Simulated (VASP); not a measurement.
Here is a VASP 6.6.1 calculation.

The input INCAR:

```
ALGO = Normal ; EDIFF = 1E-7
ENCUT = 520 ; GGA = PE
ISIF = 2 ; ISMEAR = -1
ISPIN = 2 ; LASPH = T
LCHARG = F ; LORBIT = 11
LREAL = Auto ; LWAVE = F
MAGMOM = 0 0 0 0 0 0 0 0 0 0 0 0 0 0 0 0 0 ; NBANDS = 53
NELM = 150 ; PREC = Accurate
SIGMA = 0.02
```

File KPOINTS:

```
k-points
0
Gamma
  2 2 2
```

File POSCAR:

```
Si16O
1.0
    0.0000000000      5.4300000000      5.4300000000
    5.4300000000      0.0000000000      5.4300000000
    5.4300000000      5.4300000000      0.0000000000
Si O
16 1
Direct
   -0.0226979742     -0.0036924494      0.0229558011
    0.1262891344      0.1328637201      0.1119429098
   -0.0105616943      0.0473756906      0.4748895028
    0.0990791897      0.1256353591      0.6486556169
    0.0011602210      0.5016022099      0.0021362799
    0.1547421731      0.6445027624      0.1134346225
    0.0531675875      0.5013627993      0.4733885820
    0.0834254144      0.6743278085      0.6106813996
    0.5197605893     -0.0230939227     -0.0328729282
    0.6274493554      0.0940791897      0.1285911602
    0.4651104972      0.0164917127      0.5063259669
    0.5851104972      0.1830478821      0.5961602210
    0.5440239411      0.4777440147     -0.0299723757
    0.6528913444      0.6041068140      0.1058379374
    0.4745856354      0.5264825046      0.4618968692
    0.5905616943      0.6449815838      0.6232872928
    0.8188029466      0.5970718232      0.4463720074
```

Potentials or basis: VASP PAW PBE potentials, release 64 (Si, O).

The run is started by

```sh
$ cat potpaw_PBE.64/Si/POTCAR potpaw_PBE.64/O/POTCAR > POTCAR
$ mpirun -np 1 vasp_std > vasp.out
```

Problem. What does it give for the pressure?

Solution. 6.2 GPa.

Problem. Estimate the largest force.

Solution. 3.522 eV/Å.

Problem. What does it give for the band gap on the k mesh?

Solution. 0.27 eV.

Forces in eV/Å, atoms in the order of the input:
```
Si  -0.173  0.503  1.679
Si  -0.841  0.365  0.549
Si   0.516 -0.713 -1.425
Si   0.450 -0.224  1.021
Si  -0.575  0.974  2.607
Si  -2.960  0.344 -0.322
Si  -0.770  0.581 -0.894
Si   0.673  1.609  0.277
Si   1.397 -0.503  0.250
Si   0.985 -1.642 -1.030
Si  -0.199  0.368  0.387
Si  -2.230  2.442 -1.210
Si   0.641  0.467 -1.187
Si   0.471 -1.520 -0.418
Si   3.307 -0.704  0.298
Si   0.677 -2.181 -1.397
O   -1.370 -0.169  0.815
```

Caveat: the k points lie up to 0.50 Å⁻¹ apart.

Timing: the PBE single point behind this (17 atoms in its input) took 9 min (wall time) on one MPI rank of Intel Xeon Platinum 8559C (Emerald Rapids). The host was shared with other jobs, which can slow a run.
